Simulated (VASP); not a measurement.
# AlCo (P4/mmm) in VASP: notebook

The runs below take AlCo through single point, with PBE.

Everything below comes from runs of VASP 6.6.1. Logs are shortened: lines on timing, memory, paths and dates and some standing lists are left out, and cuts for length are marked.

## 1. The cell of the first run

It takes space group P4/mmm (No. 123, tetragonal). Conventional cell: a = 3.002 Å, b = 3.002 Å, c = 2.852 Å, α = 90.00°, β = 90.00°, γ = 90.00°. Within 3.4 Å of Al (site symmetry 4/mmm) lie 8 Co at 2.56 Å and 6 Al at 2.85 to 3.00 Å. Within 3.4 Å of Co (site symmetry 4/mmm) lie 8 Al at 2.56 Å and 6 Co at 2.85 to 3.00 Å.

## 2. Single point, PBE (strain +0.0525 x Voigt [1, 1, 0, 0, 0, 0])

File INCAR:

```
ALGO = Fast
EDIFF = 1E-7
ENCUT = 520
GGA = PE
ISIF = 2
ISMEAR = 0
LASPH = True
LCHARG = False
LREAL = False
LWAVE = False
NBANDS = 13
NELM = 60
PREC = Accurate
SIGMA = 0.15
```

File KPOINTS:

```
k-points
0
Gamma
  22 22 22
```

File POSCAR:

```
AlCo
1.0
    3.0016272859      0.0000000000      0.0000000000
    0.0000000000      3.0016272859      0.0000000000
    0.0000000000      0.0000000000      2.8519024094
Al Co
1 1
Direct
    0.0000000000      0.0000000000      0.0000000000
    0.5000000000      0.5000000000      0.5000000000
```

Potentials or basis: VASP PAW PBE potentials, release 64 (Al, Co).

Command:

```console
$ cat potpaw_PBE.64/Al/POTCAR potpaw_PBE.64/Co/POTCAR > POTCAR
$ mpirun -np 1 vasp_std > vasp.out
```

OUTCAR:

```text
EDIFF = 1E-7
   ENCUT = 520
   GGA = PE
   ISIF = 2
   ISMEAR = 0
   LASPH = True
   LREAL = False
   NELM = 60
   PREC = Accurate

 ion  position               nearest neighbor table
   1  0.000  0.000  0.000-   2 2.56   2 2.56   2 2.56   2 2.56   2 2.56   2 2.56   2 2.56   2 2.56

   2  0.500  0.500  0.500-   1 2.56   1 2.56   1 2.56   1 2.56   1 2.56   1 2.56   1 2.56   1 2.56

  LATTYP: Found a simple tetragonal cell.
 ALAT       =     3.0016272859
 C/A-ratio  =     0.9501187648

  Lattice vectors:

 A1 = (   3.0016272859,   0.0000000000,   0.0000000000)
 A2 = (   0.0000000000,   3.0016272859,   0.0000000000)
 A3 = (   0.0000000000,   0.0000000000,   2.8519024094)

Analysis of symmetry for initial positions (statically):
=====================================================================
 Subroutine PRICEL returns:
 Original cell was already a primitive cell.

 Routine SETGRP: Setting up the symmetry group for a
 simple tetragonal supercell.

 Subroutine GETGRP returns: Found 16 space group operations
 (whereof 16 operations were pure point group operations)
 out of a pool of 16 trial point group operations.

The static configuration has the point symmetry D_4h.

Analysis of symmetry for dynamics (positions and initial velocities):
=====================================================================
 Subroutine PRICEL returns:
 Original cell was already a primitive cell.

 Routine SETGRP: Setting up the symmetry group for a
 simple tetragonal supercell.

 Subroutine GETGRP returns: Found 16 space group operations
 (whereof 16 operations were pure point group operations)
 out of a pool of 16 trial point group operations.

The dynamic configuration has the point symmetry D_4h.

 Subroutine INISYM returns: Found 16 space group operations
 (whereof 16 operations are pure point group operations),
 and found     1 'primitive' translations

----------------------------------------------------------------------------------------

                                     Primitive cell

  volume of cell :      25.6950

  direct lattice vectors                    reciprocal lattice vectors
     3.001627286  0.000000000  0.000000000     0.333152622  0.000000000  0.000000000
     0.000000000  3.001627286  0.000000000     0.000000000  0.333152622  0.000000000
     0.000000000  0.000000000  2.851902409     0.000000000  0.000000000  0.350643134

  length of vectors
     3.001627286  3.001627286  2.851902409     0.333152622  0.333152622  0.350643134

  position of ions in fractional coordinates (direct lattice)
[... 92 lines left out ...]
   EMIN   =  10.00;   EMAX   =-10.00  energy-range for DOS
   EFERMI =   0.00;   METHOD = LEGACY
   ISMEAR =     0;   SIGMA  =   0.15  broadening in eV -4-tet -1-fermi 0-gaus
   EFERMI_NEDOS =   21; number of points for ismear=-14 and -15
   IALGO  =     68    algorithm
   IMIX   =      4    mixing-type and parameters
     AMIX     =   0.40;   BMIX     =  1.00
     AMIX_MAG =   1.60;   BMIX_MAG =  1.00
  volume/ion in A,a.u.               =      12.85        86.70
  Fermi-wavevector in a.u.,A,eV,Ry     =   1.270143  2.400222 21.949769  1.613262
  Thomas-Fermi vector in A             =   2.403146
   LORBIT       =      0    0 simple, 1 ext, 2 COOP (PROOUT), +10 PAW based schemes
   GGA     = PE    functional components
   LHFCALC =     F    Hartree Fock is set to
   AEXX    =    0.0000 exact exchange contribution
   IVDW    =     0    specifies the selected vdW correction
   LEPSILON=     F    determine dielectric tensor
   LRPA    =     F    only Hartree local field effects (RPA)
 non-spin polarized calculation
 RMM-DIIS sequential band-by-band and
 Gauss-broadening in eV      SIGMA  =   0.15
  energy-cutoff  :      520.00
  volume of cell :       25.69
 maximum number of plane-waves:       715
 NGX is ok and might be reduce to    24
   NGX = 11   NGY = 11   NGZ = 11

 number of electron      11.9999996 magnetization

 Free energy of the ion-electron system (eV)
  ---------------------------------------------------
  ext. energy  EPLUGINS =         0.00000000
  ---------------------------------------------------
  free energy    TOTEN  =       -11.84923427 eV

  energy without entropy =      -11.83520341  energy(sigma->0) =      -11.84221884

 E-fermi :   9.1775     XC(G=0): -11.7677

 val. band max:        9.1761963960   @ k =   0.4091   0.4091   0.0455
 cond. band min:       9.1782670295   @ k =   0.5000   0.1818   0.4545
 fundamental gap:      0.0020706335
 Fermi energy:         9.1774886672

 k-point     1 :       0.0000    0.0000    0.0000
  band No.  band energies     occupation
      1      -1.1488      2.00000
      2       6.6798      2.00000
      3       6.7527      2.00000
      4       8.4036      2.00000
      5       8.5817      2.00000
      6       8.5817      2.00000
      7      14.1356      0.00000
      8      14.1356      0.00000
      9      15.8946      0.00000
     10      17.3688      0.00000
     11      17.6079      0.00000
     12      22.5954      0.00000
     13      28.8799      0.00000
[... 354 lines left out ...]
  band No.  band energies     occupation
      1      -0.8688      2.00000
      2       6.6641      2.00000
      3       6.7785      2.00000
      4       8.2450      2.00000
      5       8.5203      2.00000
      6       8.5452      2.00000
      7      13.0487      0.00000
      8      13.3399      0.00000
      9      16.2593      0.00000
     10      18.3108      0.00000
     11      18.9181      0.00000
     12      23.3466      0.00000
     13      25.8920      0.00000

 [... further k-points ...]

------------------------ aborting loop because EDIFF is reached ----------------------------------------

  FORCE on cell =-STRESS in cart. coord.  units (eV):
  Direction    XX          YY          ZZ          XY          YZ          ZX
  --------------------------------------------------------------------------------------
  -------------------------------------------------------------------------------------
  Total       -2.7005335     -2.7005335     -1.5531332      0.0000000     -0.0000000      0.0000000
  in kB     -168.3883204   -168.3883204    -96.8436395      0.0000000     -0.0000000      0.0000000
  external PRESSURE =    -144.5400934 kB  Pullay stress =       0.0000000 kB

 VOLUME and BASIS-vectors are now :
 -----------------------------------------------------------------------------
  energy-cutoff  :      520.00
  volume of cell :       25.69
      direct lattice vectors                 reciprocal lattice vectors
     3.001627286  0.000000000  0.000000000     0.333152622  0.000000000  0.000000000
     0.000000000  3.001627286  0.000000000     0.000000000  0.333152622  0.000000000
     0.000000000  0.000000000  2.851902409     0.000000000  0.000000000  0.350643134

 POSITION                                       TOTAL-FORCE (eV/Angst)
 -----------------------------------------------------------------------------------
      0.00000      0.00000      0.00000         0.000000      0.000000      0.000000
      1.50081      1.50081      1.42595         0.000000      0.000000      0.000000
 -----------------------------------------------------------------------------------
    total drift:                                0.000000     -0.000000     -0.000000

  FREE ENERGIE OF THE ION-ELECTRON SYSTEM (eV)
  ---------------------------------------------------
  free  energy   TOTEN  =       -11.8492342698 eV

  energy  without entropy=      -11.8352034091  energy(sigma->0) =      -11.84221884
```

Wall time 1.8 min (1 thread of Intel Xeon 6975P-C (Granite Rapids), shared host); peak memory 0.42 GiB.

Results:

| Quantity | Value |
| --- | --- |
| Free energy | -11.8492 eV |
| Pressure | -14.5 GPa |
| Band gap on the k mesh | zero (bands 6 and 7 overlap by 2.66 eV) |

Levels at points of the mesh, in eV from the Fermi level:
```tsv
k point	band 3	band 4	band 5	band 6	band 7	band 8	band 9	band 10
(0.00, 0.00, 0.00)	-2.42	-0.77	-0.60	-0.60	4.96	4.96	6.72	8.19
(0.50, 0.00, 0.00)	-1.99	-1.55	-1.21	-0.52	0.06	8.22	9.51	10.00
(0.50, 0.50, 0.00)	-2.60	-2.60	-1.06	-1.06	-0.24	1.89	2.66	12.47
(0.00, 0.00, 0.50)	-1.91	-1.51	-1.51	-0.65	0.46	8.34	9.68	9.68
(0.50, 0.00, 0.50)	-2.43	-2.13	-1.32	-1.28	-0.12	2.37	3.06	11.28
(0.50, 0.50, 0.50)	-3.40	-0.20	-0.03	2.42	2.42	2.56	3.26	4.47
```

Caveat: the cell differs from its parent crystal (strain +0.0525 x Voigt [1, 1, 0, 0, 0, 0]); the cell stands under tension; the run has no spin polarisation. Spin polarisation is off, so any magnetic state and its effect on volume and gap are missing.

## 3. Single point, PBE (strain +0.0600 x Voigt [1, 1, 0, 0, 0, 0])

File INCAR:

```
SYSTEM = AlCo
PREC = Accurate
ENCUT = 520
EDIFF = 1E-6
ISMEAR = 0
SIGMA = 0.15
LREAL = .False.
LASPH = .True.
NELM = 80
ALGO = Fast
ISIF = 2
LWAVE = .False.
LCHARG = .False.
GGA = PE
NBANDS = 13
```

File KPOINTS:

```
Automatic mesh
0
Gamma
  22 22 22
  0 0 0
```

File POSCAR:

```
AlCo
1.0
    3.0230165540      0.0000000000      0.0000000000
    0.0000000000      3.0230165540      0.0000000000
    0.0000000000      0.0000000000      2.8519024094
Al Co
1 1
Direct
    0.0000000000      0.0000000000      0.0000000000
    0.5000000000      0.5000000000      0.5000000000
```

Potentials or basis: VASP PAW PBE potentials, release 64 (Al, Co).

Command:

```console
$ cat potpaw_PBE.64/Al/POTCAR potpaw_PBE.64/Co/POTCAR > POTCAR
$ mpirun -np 1 vasp_std > vasp.out
```

It took 90 s on 1 thread of Intel Xeon 6975P-C (Granite Rapids), shared host; peak memory 0.42 GiB.

It converged, with:

* Free energy: -11.8088 eV
* Pressure: -16.1 GPa
* Band gap on the k mesh: zero (bands 6 and 7 overlap by 2.67 eV)

Stress tensor (GPa, compression positive):
```
-18.78   0.00   0.00
  0.00 -18.78   0.00
  0.00   0.00 -10.84
```

Levels at points of the mesh, in eV from the Fermi level:
```tsv
k point	band 2	band 3	band 4	band 5	band 6	band 7	band 8	band 9	band 10	band 11
(0.00, 0.00, 0.00)	-2.44	-2.36	-0.76	-0.56	-0.56	4.83	4.83	6.82	8.12	8.37
(0.50, 0.00, 0.00)	-6.03	-1.94	-1.53	-1.15	-0.49	0.05	8.18	9.36	9.79	11.24
(0.50, 0.50, 0.00)	-2.62	-2.59	-2.59	-1.00	-1.00	-0.24	1.82	2.56	12.43	15.33
(0.00, 0.00, 0.50)	-5.84	-1.85	-1.49	-1.49	-0.63	0.50	8.33	9.56	9.56	10.35
(0.50, 0.00, 0.50)	-2.50	-2.40	-2.06	-1.29	-1.25	-0.10	2.37	3.01	11.10	14.23
(0.50, 0.50, 0.50)	-3.32	-3.32	-0.20	-0.01	2.42	2.42	2.58	3.15	4.36	4.99
```

Caveat: the cell differs from its parent crystal (strain +0.0600 x Voigt [1, 1, 0, 0, 0, 0]); the cell stands under tension; the run has no spin polarisation. Spin polarisation is off, so any magnetic state and its effect on volume and gap are missing.
